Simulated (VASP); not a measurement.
# SnGe2 (P-3m1) in VASP: settings compared, part 2 of 2

VASP 6.6.1. Earlier steps stand in the parts before.

### 3 Single point, r2SCAN

The input, POSCAR:

```
SnGe2
1.0
    4.2927116019      0.0000000000      0.0000000000
   -2.1463558009      3.7175972984      0.0000000000
    0.0000000000      0.0000000000     10.5483878000
Sn Ge
2 4
Direct
    0.6666666667      0.3333333333      0.2080510000
    0.3333333333      0.6666666667      0.7919490000
    0.3333333333      0.6666666667      0.5364030000
    0.0000000000      0.0000000000      0.8820990000
    0.6666666667      0.3333333333      0.4635970000
    0.0000000000      0.0000000000      0.1179010000
```

The input, INCAR.step1:

```
PREC = Accurate ; ENCUT = 520
ISMEAR = 0 ; SIGMA = 0.1
LREAL = False ; LASPH = True
NELM = 60 ; NBANDS = 51
GGA = PE ; ALGO = Normal
EDIFF = 1E-4 ; LWAVE = True
LCHARG = False
```

The input, INCAR.step2:

```
PREC = Accurate ; ENCUT = 520
EDIFF = 1E-7 ; ISMEAR = 0
SIGMA = 0.1 ; LREAL = False
LASPH = True ; NELM = 60
ALGO = Normal ; ISIF = 2
LWAVE = False ; LCHARG = False
METAGGA = R2SCAN ; LMIXTAU = True
NBANDS = 51 ; ISTART = 1
```

The input, KPOINTS:

```
regular mesh
0
Gamma
  12 12 4
```

Potentials or basis: VASP PAW PBE potentials, release 64 (Sn_d, Ge_d).

Run with:

```
cat potpaw_PBE.64/Sn_d/POTCAR potpaw_PBE.64/Ge_d/POTCAR > POTCAR
cp INCAR.step1 INCAR
mpirun -np 1 vasp_std > vasp.out
cp INCAR.step2 INCAR
mpirun -np 1 vasp_std > vasp.out
```

OUTCAR:

```text
PREC = Accurate
   ENCUT = 520
   EDIFF = 1E-7
   ISMEAR = 0
   LREAL = False
   LASPH = True
   NELM = 60
   ISIF = 2
   METAGGA = R2SCAN
   ISTART = 1

 ion  position               nearest neighbor table
   1  0.667  0.333  0.208-   6 2.65   6 2.65   6 2.65   5 2.70
   2  0.333  0.667  0.792-   4 2.65   4 2.65   4 2.65   3 2.70
   3  0.333  0.667  0.536-   5 2.59   5 2.59   5 2.59   2 2.70
   4  0.000  0.000  0.882-   6 2.49   2 2.65   2 2.65   2 2.65
   5  0.667  0.333  0.464-   3 2.59   3 2.59   3 2.59   1 2.70
   6  0.000  0.000  0.118-   4 2.49   1 2.65   1 2.65   1 2.65

  LATTYP: Found a hexagonal cell.
 ALAT       =     4.2927116019
 C/A-ratio  =     2.4572784706

  Lattice vectors:

 A1 = (   4.2927116019,   0.0000000000,   0.0000000000)
 A2 = (  -2.1463558009,   3.7175972984,   0.0000000000)
 A3 = (   0.0000000000,   0.0000000000,  10.5483878000)

Analysis of symmetry for initial positions (statically):
=====================================================================
 Subroutine PRICEL returns:
 Original cell was already a primitive cell.

 Routine SETGRP: Setting up the symmetry group for a
 hexagonal supercell.

 Subroutine GETGRP returns: Found 12 space group operations
 (whereof 12 operations were pure point group operations)
 out of a pool of 24 trial point group operations.

The static configuration has the point symmetry D_3d.

Analysis of symmetry for dynamics (positions and initial velocities):
=====================================================================
 Subroutine PRICEL returns:
 Original cell was already a primitive cell.

 Routine SETGRP: Setting up the symmetry group for a
 hexagonal supercell.

 Subroutine GETGRP returns: Found 12 space group operations
 (whereof 12 operations were pure point group operations)
 out of a pool of 24 trial point group operations.

The dynamic configuration has the point symmetry D_3d.

 Subroutine INISYM returns: Found 12 space group operations
 (whereof 12 operations are pure point group operations),
 and found     1 'primitive' translations

----------------------------------------------------------------------------------------

                                     Primitive cell

  volume of cell :     168.3372

  direct lattice vectors                    reciprocal lattice vectors
     4.292711602  0.000000000  0.000000000     0.232952989  0.134495471  0.000000000
    -2.146355801  3.717597298  0.000000000     0.000000000  0.268990942  0.000000000
     0.000000000  0.000000000 10.548387800     0.000000000  0.000000000  0.094801217

  length of vectors
     4.292711602  4.292711602 10.548387800     0.268990942  0.268990942  0.094801217

  position of ions in fractional coordinates (direct lattice)
     0.666666667  0.333333333  0.208051000
     0.333333333  0.666666667  0.791949000
     0.333333333  0.666666667  0.536403000
     0.000000000  0.000000000  0.882099000
     0.666666667  0.333333333  0.463597000
     0.000000000  0.000000000  0.117901000

  ion indices of the primitive-cell ions
   primitive index   ion index
                 1           1
                 2           2
                 3           3
                 4           4
                 5           5
                 6           6
[... 29 lines left out ...]
  0.000000  0.000000  0.000000      1.000000
  0.083333  0.000000  0.000000      6.000000
  0.166667  0.000000  0.000000      6.000000
  0.250000  0.000000  0.000000      6.000000
  0.333333  0.000000  0.000000      6.000000
  0.416667  0.000000  0.000000      6.000000
[... 16 lines left out ...]
  0.166667  0.000000  0.250000      6.000000
  0.000000  0.166667  0.250000      6.000000
 [... further k-points ...]
   k-points           NKPTS =     69   k-points in BZ     NKDIM =     69   number of bands    NBANDS=     51
   number of dos      NEDOS =    301   number of ions     NIONS =      6
   total plane-waves  NPLWV =  81920
   dimension x,y,z NGX =    32 NGY =   32 NGZ =   80
   dimension x,y,z NGXF=    64 NGYF=   64 NGZF=  160
   ions per type =               2   4
   NGX,Y,Z   is equivalent  to a cutoff of  12.39, 12.39, 12.61 a.u.
   NGXF,Y,Z  is equivalent  to a cutoff of  24.79, 24.79, 25.22 a.u.
 SYSTEM =  unknown system
   PREC   = accura    normal or accurate (medium, high low for compatibility)
   ISTART =      1    job   : 0-new  1-cont  2-samecut
   ICHARG =      0    charge: 1-file 2-atom 10-const
   ISPIN  =      1    spin polarized calculation?
   LNONCOLLINEAR =      F non collinear calculations
   LSORBIT =      F    spin-orbit coupling
   LASPH  =      T    aspherical Exc in radial PAW
   ENCUT  =  520.0 eV  38.22 Ry    6.18 a.u.   7.98  7.98 19.61*2*pi/ulx,y,z
   NELM   =     60;   NELMIN=  2; NELMDL=  0     # of ELM steps
   EDIFF  = 0.1E-06   stopping-criterion for ELM
   LREAL  =      F    real-space projection
   EDIFFG = 0.1E-05   stopping-criterion for IOM
   NSW    =      0    number of steps for IOM
   IBRION =     -1    ionic relax: 0-MD 1-quasi-New 2-CG
   NFREE  =      0    steps in history (QN), initial steepest desc. (CG)
   ISIF   =      2    stress and relaxation
   ISYM   =      2    0-nonsym 1-usesym 2-fastsym
   POTIM  = 0.5000    time-step for ionic-motion
   TEBEG  =    0.0;   TEEND  =   0.0 temperature during run
   PSTRESS=    0.0 pullay stress
   NELECT =      84.0000    total number of electrons
   NUPDOWN=      -1.0000    fix difference up-down
   EMIN   =  10.00;   EMAX   =-10.00  energy-range for DOS
   EFERMI =   0.00;   METHOD = LEGACY
   ISMEAR =     0;   SIGMA  =   0.10  broadening in eV -4-tet -1-fermi 0-gaus
   EFERMI_NEDOS =   21; number of points for ismear=-14 and -15
   IALGO  =     38    algorithm
   IMIX   =      4    mixing-type and parameters
     AMIX     =   0.40;   BMIX     =  1.00
     AMIX_MAG =   1.60;   BMIX_MAG =  1.00
  volume/ion in A,a.u.               =      28.06       189.33
  Fermi-wavevector in a.u.,A,eV,Ry     =   1.298498  2.453805 22.940735  1.686096
  Thomas-Fermi vector in A             =   2.429822
   LORBIT       =      0    0 simple, 1 ext, 2 COOP (PROOUT), +10 PAW based schemes
   METAGGA = R2SCAN    functional components
   LHFCALC =     F    Hartree Fock is set to
   AEXX    =    0.0000 exact exchange contribution
   IVDW    =     0    specifies the selected vdW correction
   LEPSILON=     F    determine dielectric tensor
   LRPA    =     F    only Hartree local field effects (RPA)
 non-spin polarized calculation
 Gauss-broadening in eV      SIGMA  =   0.10
  energy-cutoff  :      520.00
  volume of cell :      168.34
 maximum number of plane-waves:      4564
   NGX = 15   NGY = 15   NGZ = 39

 number of electron      84.0000016 magnetization

 Free energy of the ion-electron system (eV)
  ---------------------------------------------------
  ext. energy  EPLUGINS =         0.00000000
  ---------------------------------------------------
  free energy    TOTEN  =      -104.58967749 eV

  energy without entropy =     -104.58761379  energy(sigma->0) =     -104.58864564

 E-fermi :   4.6131     XC(G=0): -10.0253

 val. band max:        4.6115669933   @ k =   0.0000   0.0000   0.2500
 cond. band min:       4.6940890838   @ k =   0.4167   0.0000   0.5000
 fundamental gap:      0.0825220905
 Fermi energy:         4.6130794166

 k-point     1 :       0.0000    0.0000    0.0000
  band No.  band energies     occupation
      1     -21.0192      2.00000
      2     -21.0192      2.00000
      3     -20.9731      2.00000
      4     -20.9731      2.00000
      5     -20.9528      2.00000
      6     -20.9180      2.00000
[... 1285 lines left out ...]
     50       8.6200      0.00000
     51       8.7155      0.00000

 [... further k-points ...]

------------------------ aborting loop because EDIFF is reached ----------------------------------------

  FORCE on cell =-STRESS in cart. coord.  units (eV):
  Direction    XX          YY          ZZ          XY          YZ          ZX
  --------------------------------------------------------------------------------------
  -------------------------------------------------------------------------------------
  Total       -2.3772854     -2.3772854     -2.4519138     -0.0000000      0.0000000      0.0000000
  in kB      -22.6262077    -22.6262077    -23.3364958     -0.0000000      0.0000000      0.0000000
  external PRESSURE =     -22.8629704 kB  Pullay stress =       0.0000000 kB

 VOLUME and BASIS-vectors are now :
 -----------------------------------------------------------------------------
  energy-cutoff  :      520.00
  volume of cell :      168.34
      direct lattice vectors                 reciprocal lattice vectors
     4.292711602  0.000000000  0.000000000     0.232952989  0.134495471  0.000000000
    -2.146355801  3.717597298  0.000000000     0.000000000  0.268990942  0.000000000
     0.000000000  0.000000000 10.548387800     0.000000000  0.000000000  0.094801217

 POSITION                                       TOTAL-FORCE (eV/Angst)
 -----------------------------------------------------------------------------------
      2.14636      1.23920      2.19460         0.000000      0.000000     -0.066570
     -0.00000      2.47840      8.35379         0.000000     -0.000000      0.066570
     -0.00000      2.47840      5.65819         0.000000      0.000000      0.051933
      0.00000      0.00000      9.30472        -0.000000      0.000000     -0.022004
      2.14636      1.23920      4.89020        -0.000000     -0.000000     -0.051933
      0.00000      0.00000      1.24367         0.000000     -0.000000      0.022004
 -----------------------------------------------------------------------------------
    total drift:                                0.000000      0.000000      0.000000

  FREE ENERGIE OF THE ION-ELECTRON SYSTEM (eV)
  ---------------------------------------------------
  free  energy   TOTEN  =      -104.5896774924 eV

  energy  without entropy=     -104.5876137897  energy(sigma->0) =     -104.58864564
```

Run time: 58 min. Hardware: 1 thread of Oxide Virtual Turin-like, shared host; peak memory 0.58 GiB.

Results:

- Free energy: -104.5897 eV
- Pressure: -2.3 GPa
- Largest force: 0.067 eV/Å
- Band gap on the k mesh: zero (bands 42 and 43 overlap by 0.26 eV)

Forces on the atoms (eV/Å):
```
Sn   0.000  0.000 -0.067
Sn   0.000  0.000  0.067
Ge   0.000  0.000  0.052
Ge   0.000  0.000 -0.022
Ge   0.000  0.000 -0.052
Ge   0.000  0.000  0.022
```

Caveat: semilocal functionals underestimate gaps, and a narrow one can read as zero; the PAW data sets were made with another functional, which shifts forces and pressure a little; spin-orbit coupling is left out, which moves the levels of the heavy elements.

The gap in the log of VASP goes by the Fermi energy; the results here count the filled bands.